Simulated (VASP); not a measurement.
A run of VASP 6.6.1:

INCAR

```
PREC = Accurate ; ENCUT = 520
EDIFF = 1E-6 ; ISMEAR = -1
SIGMA = 0.05 ; LREAL = Auto
LASPH = T ; NELM = 80
ALGO = Normal ; ISIF = 2
LWAVE = F ; LCHARG = F
GGA = PE ; IVDW = 12
NBANDS = 82
```

File KPOINTS:

```
Automatic mesh
0
Gamma
  1 1 1
```

Contents of POSCAR:

```
H23C4N5O8
1.0
    7.6460270000      0.0000000000      0.0000000000
    0.0000000000      7.6460270000      0.0000000000
    0.0000000000      0.0000000000      7.6460270000
O C H N
8 4 23 5
Direct
    0.7294507330      0.8302612586      0.1517520145
    0.9201772371      0.6485067343      0.0109207043
    0.2513200647      0.7179545665      0.9216812862
    0.3590753734      0.5540916871      1.1427111100
   -0.1373654579      0.1641375318      0.3823946737
   -0.0651580226      0.2095990506      0.6611799828
    0.5068122307      0.2335722853      0.4112854951
    0.5337281702     -0.0190948842      0.5658494274
    0.8565755784      0.8022728667      0.0484565383
    0.3747305627      0.6759458213      1.0438231516
   -0.0849460772      0.2687931915      0.5104873420
    0.4489913520      0.1010459419      0.5078977618
    0.7975122243      0.7564059086      0.4412749262
    0.9176922865      0.9087464640     -0.0294924410
    0.1367638383      0.6536335799      0.9683329656
    0.4864617925      0.7677843670      1.0635065767
   -0.1214094588      0.2409094292      0.1274779699
   -0.0642817505      0.4020127054      0.4688971148
    0.6031106089      0.2000646872      0.3380186860
    0.3052565731      0.1210432555      0.5297653278
    1.0081444913      0.7745068125      0.4828259173
    0.8818174458      0.9682937295      0.4177332882
    0.8532928278      0.8606692077      0.6100553922
    0.8896908159      0.2200227648     -0.0983517322
    0.9030833922      0.4237887206      0.0316111884
    1.0620417637      0.2653011819      0.0350901194
    0.3011106291      0.6479051146      0.4431582572
    0.2021572772      0.5462444744      0.6025089893
    0.2015818150      0.4823420059      0.3917328568
    0.5340420587      0.6881613157      0.7148418388
    0.5643192209      0.5103696338      0.5594016343
    0.6742717492      0.5204533021      0.7480224697
    0.3279350178      0.2732791815      0.1325001860
    0.1682703972      0.1574543224      0.2292563183
    0.3054265961      0.0628954096      0.0912630834
    0.8918095633      0.8386970122      0.4849839008
    0.9263634565      0.2873649282      0.0173684974
    0.1937738384      0.5874946557      0.4766658554
    0.6133119854      0.5931969636      0.6549545274
    0.2353902229      0.1818591538      0.1132875937
```

Potentials or basis: VASP PAW PBE potentials, release 64 (O, C, H, N).

Run with:

```bash
$ cat potpaw_PBE.64/O/POTCAR potpaw_PBE.64/C/POTCAR potpaw_PBE.64/H/POTCAR potpaw_PBE.64/N/POTCAR > POTCAR
$ mpirun -np 1 vasp_gam > vasp.out
```

Hardware: 1 thread of Intel(R) Xeon(R) Platinum 8488C (Sapphire Rapids), with other jobs on the host.

**Question.** Estimate the wall time of this run.

**Answer.** Wall time 64 s on 1 thread of Intel(R) Xeon(R) Platinum 8488C (Sapphire Rapids), with other jobs on the host, peak memory 0.5 GiB. Counts: scf iterations 17, k points 1.
